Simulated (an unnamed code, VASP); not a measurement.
## LiH: VASP beside the unnamed code

```
Li H
1.0
     0.00000    2.14242    2.14242
     2.14242    0.00000    2.14242
     2.14242    2.14242    0.00000
Li H
1 1
Direct
  0.25000 0.25000 0.25000
  0.50000 0.50000 0.50000
```

Alike in both runs: functional PBE; k mesh 8 × 8 × 8; occupations gaussian, width 0.1 eV; no spin polarisation.

The unnamed code relaxed the structure, and its values are those at the end. VASP's run is a single point on that final structure, the one shown.

|  | VASP | unnamed code |
| --- | --- | --- |
| version | VASP 6.6.1 | unnamed code |
| potentials or method | VASP PAW PBE potentials, release 64 (Li_sv, H) | scalar-relativistic, plane waves, PAW |
| plane-wave cutoff (eV) | 520 | 420 |
| valence electrons in the cell | 4 | 4 |

|  | VASP | unnamed code | unnamed code less VASP |
| --- | --- | --- | --- |
| gap on the k mesh at the Fermi level (eV) | 4.21 | 4.20 | -0.006 |
| least direct gap on the mesh (eV) | 5.28 | 5.28 | -0.005 |

With one functional, cell and mesh, what is left measures potentials, basis and numerics.

Noted on VASP's run: the cutoff is under 1.25 times that of the potentials, so the pressure is a little rough.

Run times:

|  | VASP | unnamed code |
| --- | --- | --- |
| wall time | not given | 7.1 s |
| run on | 1 core | 1 thread |
| processor | Intel Xeon Platinum 8375C (Ice Lake) | Intel Xeon at 2.5 GHz (Skylake/Cascade Lake) |
| launch command | `mpirun -np 1 vasp_std > vasp.out` | `dft run input.yaml --threads 1 --pin off --max-ram 2560MiB --backend cpu --events-out ev --progress --plain --runs-dir out` |

Each time is that of a single run on a shared host, so it is rough. The unnamed code's time covers its whole relaxation, of 4 steps. The unnamed code was a development build. These times show the scale of the cost.
